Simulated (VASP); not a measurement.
# Bi (R-3m) in VASP: single point with PBEsol

Aim: the single point of Bi with PBEsol.

All numbers are computed with VASP 6.6.1; they aren't measurements. Logs are shortened: lines on timing, memory, paths and dates and some standing lists are left out, and cuts for length are marked.

## (1) The cell of the first run

The structure is trigonal, space group R-3m (No. 166). Conventional cell: a = 4.522 Å, b = 4.522 Å, c = 11.672 Å, α = 90.00°, β = 90.00°, γ = 120.00°. Bi (site symmetry 3m) has 6 Bi at 3.08 to 3.45 Å within 4.1 Å.

## (2) Single point, PBEsol

Input file INCAR:

```
ALGO = Normal
EDIFF = 1E-6
ENCUT = 500
GGA = PS
GGA_COMPAT = False
ISIF = 2
ISMEAR = -1
LASPH = True
LCHARG = False
LREAL = False
LWAVE = False
NBANDS = 22
NELM = 120
PREC = Accurate
SIGMA = 0.05
```

Input file KPOINTS:

```
k-points
0
Gamma
  11 11 11
```

Input file POSCAR:

```
Bi
1.0
    2.2611383358      1.3054689915      3.8907929092
   -2.2611383358      1.3054689915      3.8907929092
    0.0000000000     -2.6109374890      3.8907930750
Bi
2
Direct
    0.2364270625      0.2364270625      0.2364270625
    0.7635729375      0.7635729375      0.7635729375
```

Potentials or basis: VASP PAW PBE potentials, release 64 (Bi_d).

Run with:

```console
> cat potpaw_PBE.64/Bi_d/POTCAR > POTCAR
> mpirun -np 1 vasp_std > vasp.out
```

OUTCAR:

```text
EDIFF = 1E-6
   ENCUT = 500
   GGA = PS
   ISIF = 2
   ISMEAR = -1
   LASPH = True
   LREAL = False
   NELM = 120
   PREC = Accurate

 ion  position               nearest neighbor table
   1  0.236  0.236  0.236-   2 3.08   2 3.08   2 3.08   2 3.45   2 3.45   2 3.45
   2  0.764  0.764  0.764-   1 3.08   1 3.08   1 3.08   1 3.45   1 3.45   1 3.45

  LATTYP: Found a trigonal (rhomboedric) cell.
 ALAT       =     4.6856446007
 COS(alpha) =     0.5342578194

  Lattice vectors:

 A1 = (   2.2611383358,   1.3054689915,   3.8907929092)
 A2 = (  -2.2611383358,   1.3054689915,   3.8907929092)
 A3 = (   0.0000000000,  -2.6109374890,   3.8907930750)

Analysis of symmetry for initial positions (statically):
=====================================================================
 Subroutine PRICEL returns:
 Original cell was already a primitive cell.

 Routine SETGRP: Setting up the symmetry group for a
 trigonal (rhombohedral) supercell.

 Subroutine GETGRP returns: Found 12 space group operations
 (whereof 12 operations were pure point group operations)
 out of a pool of 12 trial point group operations.

The static configuration has the point symmetry D_3d.

Analysis of symmetry for dynamics (positions and initial velocities):
=====================================================================
 Subroutine PRICEL returns:
 Original cell was already a primitive cell.

 Routine SETGRP: Setting up the symmetry group for a
 trigonal (rhombohedral) supercell.

 Subroutine GETGRP returns: Found 12 space group operations
 (whereof 12 operations were pure point group operations)
 out of a pool of 12 trial point group operations.

The dynamic configuration has the point symmetry D_3d.

 Subroutine INISYM returns: Found 12 space group operations
 (whereof 12 operations are pure point group operations),
 and found     1 'primitive' translations

----------------------------------------------------------------------------------------

                                     Primitive cell

  volume of cell :      68.9101

  direct lattice vectors                    reciprocal lattice vectors
     2.261138336  1.305468991  3.890792909     0.221127559  0.127668059  0.085672333
    -2.261138336  1.305468991  3.890792909    -0.221127559  0.127668059  0.085672333
     0.000000000 -2.610937489  3.890793075     0.000000000 -0.255336107  0.085672350

  length of vectors
     4.685644601  4.685644601  4.685644601     0.269325601  0.269325601  0.269325601

  position of ions in fractional coordinates (direct lattice)
     0.236427062  0.236427062  0.236427062
     0.763572938  0.763572938  0.763572938

  ion indices of the primitive-cell ions
   primitive index   ion index
                 1           1
                 2           2

----------------------------------------------------------------------------------------

 KPOINTS: k-points

Automatic generation of k-mesh.
 Grid dimensions read from file:
 generate k-points for:   11   11   11

 Generating k-lattice:

  Cartesian coordinates                     Fractional coordinates (reciprocal lattice)
     0.020102505  0.011606187  0.007788394     0.090909091  0.000000000  0.000000000
    -0.020102505  0.011606187  0.007788394     0.000000000  0.090909091  0.000000000
     0.000000000 -0.023212373  0.007788395    -0.000000000 -0.000000000  0.090909091

  Length of vectors
     0.024484146  0.024484146  0.024484146

  Shift w.r.t. Gamma in fractional coordinates (k-lattice)
     0.000000000  0.000000000  0.000000000

 Subroutine IBZKPT returns following result:
 ===========================================

 Found    146 irreducible k-points:

 Following reciprocal coordinates:
            Coordinates               Weight
  0.000000  0.000000  0.000000      1.000000
  0.090909  0.000000 -0.000000      6.000000
  0.181818 -0.000000  0.000000      6.000000
  0.272727  0.000000 -0.000000      6.000000
  0.363636  0.000000 -0.000000      6.000000
  0.454545  0.000000 -0.000000      6.000000
[... 16 lines left out ...]
 -0.272727  0.181818  0.000000     12.000000
 -0.181818  0.181818  0.000000      6.000000
 [... further k-points ...]
   k-points           NKPTS =    146   k-points in BZ     NKDIM =    146   number of bands    NBANDS=     22
   number of dos      NEDOS =    301   number of ions     NIONS =      2
   total plane-waves  NPLWV =  46656
   dimension x,y,z NGX =    36 NGY =   36 NGZ =   36
   dimension x,y,z NGXF=    72 NGYF=   72 NGZF=   72
   ions per type =               2
   NGX,Y,Z   is equivalent  to a cutoff of  12.77, 12.77, 12.77 a.u.
   NGXF,Y,Z  is equivalent  to a cutoff of  25.55, 25.55, 25.55 a.u.
 SYSTEM =  unknown system
   PREC   = accura    normal or accurate (medium, high low for compatibility)
   ISTART =      0    job   : 0-new  1-cont  2-samecut
   ICHARG =      2    charge: 1-file 2-atom 10-const
   ISPIN  =      1    spin polarized calculation?
   LNONCOLLINEAR =      F non collinear calculations
   LSORBIT =      F    spin-orbit coupling
   LASPH  =      T    aspherical Exc in radial PAW
   ENCUT  =  500.0 eV  36.75 Ry    6.06 a.u.   8.54  8.54  8.54*2*pi/ulx,y,z
   NELM   =    120;   NELMIN=  2; NELMDL= -5     # of ELM steps
   EDIFF  = 0.1E-05   stopping-criterion for ELM
   LREAL  =      F    real-space projection
   EDIFFG = 0.1E-04   stopping-criterion for IOM
   NSW    =      0    number of steps for IOM
   IBRION =     -1    ionic relax: 0-MD 1-quasi-New 2-CG
   NFREE  =      0    steps in history (QN), initial steepest desc. (CG)
   ISIF   =      2    stress and relaxation
   ISYM   =      2    0-nonsym 1-usesym 2-fastsym
   POTIM  = 0.5000    time-step for ionic-motion
   TEBEG  =    0.0;   TEEND  =   0.0 temperature during run
   PSTRESS=    0.0 pullay stress
   NELECT =      30.0000    total number of electrons
   NUPDOWN=      -1.0000    fix difference up-down
   EMIN   =  10.00;   EMAX   =-10.00  energy-range for DOS
   EFERMI =   0.00;   METHOD = LEGACY
   ISMEAR =    -1;   SIGMA  =   0.05  broadening in eV -4-tet -1-fermi 0-gaus
   EFERMI_NEDOS =   21; number of points for ismear=-14 and -15
   IALGO  =     38    algorithm
   IMIX   =      4    mixing-type and parameters
     AMIX     =   0.40;   BMIX     =  1.00
     AMIX_MAG =   1.60;   BMIX_MAG =  1.00
  volume/ion in A,a.u.               =      34.46       232.51
  Fermi-wavevector in a.u.,A,eV,Ry     =   1.240759  2.344695 20.945950  1.539484
  Thomas-Fermi vector in A             =   2.375186
   LORBIT       =      0    0 simple, 1 ext, 2 COOP (PROOUT), +10 PAW based schemes
   GGA     = PS    functional components
   LHFCALC =     F    Hartree Fock is set to
   AEXX    =    0.0000 exact exchange contribution
   IVDW    =     0    specifies the selected vdW correction
   LEPSILON=     F    determine dielectric tensor
   LRPA    =     F    only Hartree local field effects (RPA)
 non-spin polarized calculation
  energy-cutoff  :      500.00
  volume of cell :       68.91
 maximum number of plane-waves:      1768
 NGX is ok and might be reduce to    36

 number of electron      30.0000005 magnetization

 Free energy of the ion-electron system (eV)
  ---------------------------------------------------
  ext. energy  EPLUGINS =         0.00000000
  ---------------------------------------------------
  free energy    TOTEN  =        -8.60805674 eV

  energy without entropy =       -8.60653996  energy(sigma->0) =       -8.60729835

 E-fermi :   6.4114     XC(G=0):  -9.8054

 val. band max:        6.3946732783   @ k =   0.2727   0.2727   0.1818
 cond. band min:       6.5430948456   @ k =   0.4545   0.0909   0.0909
 fundamental gap:      0.1484215673
 Fermi energy:         6.4114058496

 k-point     1 :       0.0000    0.0000    0.0000
  band No.  band energies     occupation
      1     -16.4772      2.00000
      2     -16.4772      2.00000
      3     -16.3193      2.00000
      4     -16.3193      2.00000
      5     -16.3085      2.00000
      6     -16.1270      2.00000
[... 14 lines left out ...]
     21      12.0922      0.00000
     22      12.5513      0.00000

 k-point     2 :       0.0909    0.0000   -0.0000
  band No.  band energies     occupation
      1     -16.4702      2.00000
      2     -16.4689      2.00000
      3     -16.3162      2.00000
      4     -16.3146      2.00000
      5     -16.3043      2.00000
      6     -16.1308      2.00000
[... 14 lines left out ...]
     21      12.1872      0.00000
     22      13.2356      0.00000

 k-point     3 :       0.1818   -0.0000    0.0000
  band No.  band energies     occupation
      1     -16.4501      2.00000
      2     -16.4448      2.00000
      3     -16.3079      2.00000
      4     -16.3009      2.00000
      5     -16.2913      2.00000
      6     -16.1432      2.00000
[... 14 lines left out ...]
     21      12.5713      0.00000
     22      14.6543      0.00000

 k-point     4 :       0.2727    0.0000   -0.0000
  band No.  band energies     occupation
      1     -16.4201      2.00000
      2     -16.4068      2.00000
      3     -16.2964      2.00000
      4     -16.2800      2.00000
      5     -16.2704      2.00000
      6     -16.1650      2.00000
[... 14 lines left out ...]
     21      13.2766      0.00000
     22      16.2366      0.00000

 k-point     5 :       0.3636    0.0000   -0.0000
  band No.  band energies     occupation
      1     -16.3864      2.00000
      2     -16.3587      2.00000
      3     -16.2846      2.00000
      4     -16.2546      2.00000
      5     -16.2445      2.00000
      6     -16.1952      2.00000
[... 14 lines left out ...]
     21      14.2494      0.00000
     22      16.6122      0.00000

 k-point     6 :       0.4545    0.0000   -0.0000
  band No.  band energies     occupation
      1     -16.3613      2.00000
      2     -16.3083      2.00000
      3     -16.2763      2.00000
      4     -16.2462      2.00000
      5     -16.2293      2.00000
      6     -16.2014      2.00000
[... 14 lines left out ...]
     21      15.4022      0.00000
     22      15.4187      0.00000

 k-point     7 :       0.0909    0.0909   -0.0000
  band No.  band energies     occupation
      1     -16.4761      2.00000
      2     -16.4590      2.00000
      3     -16.3186      2.00000
      4     -16.3115      2.00000
      5     -16.3022      2.00000
      6     -16.1326      2.00000
[... 324 lines left out ...]
      6     -16.2111      2.00000
[... 14 lines left out ...]
     21      15.5068      0.00000
     22      16.0498      0.00000

 k-point    21 :      -0.4545    0.1818   -0.0000
  band No.  band energies     occupation
      1     -16.3914      2.00000
      2     -16.3017      2.00000
      3     -16.2669      2.00000
      4     -16.2512      2.00000
      5     -16.2372      2.00000
      6     -16.2029      2.00000
[... 14 lines left out ...]
     21      14.9194      0.00000
     22      16.2390      0.00000

 k-point    22 :      -0.3636    0.1818    0.0000
  band No.  band energies     occupation
      1     -16.3996      2.00000
      2     -16.2790      2.00000
      3     -16.2740      2.00000
      4     -16.2641      2.00000
      5     -16.2362      2.00000
      6     -16.2111      2.00000
[... 14 lines left out ...]
     21      14.1651      0.00000
     22      16.5707      0.00000

 k-point    23 :      -0.2727    0.1818    0.0000
  band No.  band energies     occupation
      1     -16.4216      2.00000
      2     -16.3166      2.00000
      3     -16.2845      2.00000
      4     -16.2690      2.00000
      5     -16.2272      2.00000
      6     -16.2141      2.00000
[... 14 lines left out ...]
     21      15.2048      0.00000
     22      15.9274      0.00000

 k-point    24 :      -0.1818    0.1818    0.0000
  band No.  band energies     occupation
      1     -16.4407      2.00000
      2     -16.3663      2.00000
      3     -16.2958      2.00000
      4     -16.2867      2.00000
      5     -16.2445      2.00000
      6     -16.1907      2.00000
[... 14 lines left out ...]
     21      14.4129      0.00000
     22      14.8905      0.00000

 [... further k-points ...]

------------------------ aborting loop because EDIFF is reached ----------------------------------------

  FORCE on cell =-STRESS in cart. coord.  units (eV):
  Direction    XX          YY          ZZ          XY          YZ          ZX
  --------------------------------------------------------------------------------------
  -------------------------------------------------------------------------------------
  Total       -0.0053300     -0.0053300     -0.0244473      0.0000000     -0.0000000      0.0000000
  in kB       -0.1239249     -0.1239249     -0.5684053      0.0000000     -0.0000000      0.0000000
  external PRESSURE =      -0.2720850 kB  Pullay stress =       0.0000000 kB

 VOLUME and BASIS-vectors are now :
 -----------------------------------------------------------------------------
  energy-cutoff  :      500.00
  volume of cell :       68.91
      direct lattice vectors                 reciprocal lattice vectors
     2.261138336  1.305468991  3.890792909     0.221127559  0.127668059  0.085672333
    -2.261138336  1.305468991  3.890792909    -0.221127559  0.127668059  0.085672333
     0.000000000 -2.610937489  3.890793075     0.000000000 -0.255336107  0.085672350

 POSITION                                       TOTAL-FORCE (eV/Angst)
 -----------------------------------------------------------------------------------
      0.00000      0.00000      2.75967         0.000000      0.000000      0.019280
      0.00000      0.00000      8.91271         0.000000     -0.000000     -0.019280
 -----------------------------------------------------------------------------------
    total drift:                                0.000000     -0.000000      0.000000

  FREE ENERGIE OF THE ION-ELECTRON SYSTEM (eV)
  ---------------------------------------------------
  free  energy   TOTEN  =        -8.6080567399 eV

  energy  without entropy=       -8.6065399632  energy(sigma->0) =       -8.60729835
```

Run time: 2.6 min. Hardware: 1 thread of Intel Xeon 8481C, shared host; peak memory 0.31 GiB.

What came out:

```
Free energy            : -8.6081 eV
Pressure               : 0.0 GPa
Largest force          : 0.019 eV/Å
Band gap on the k mesh : zero (bands 15 and 16 overlap by 0.10 eV)
```

Forces in eV/Å, atoms in the order of the input:
```
Bi   0.000  0.000  0.019
Bi   0.000  0.000 -0.019
```

Levels at points of the mesh, in eV from the Fermi level:
| k point | band 11 | band 12 | band 13 | band 14 | band 15 | band 16 | band 17 | band 18 | band 19 | band 20 |
| --- | --- | --- | --- | --- | --- | --- | --- | --- | --- | --- |
| (0.00, 0.00, 0.00) | -13.21 | -7.42 | -1.53 | -1.25 | -1.25 | 2.69 | 3.03 | 3.03 | 5.50 | 5.68 |

Caveat: the PAW data sets were made with another functional, which shifts forces and pressure a little; spin-orbit coupling is left out, which moves the levels of the heavy elements.

The gap in the log of VASP goes by the Fermi energy; the results here count the filled bands.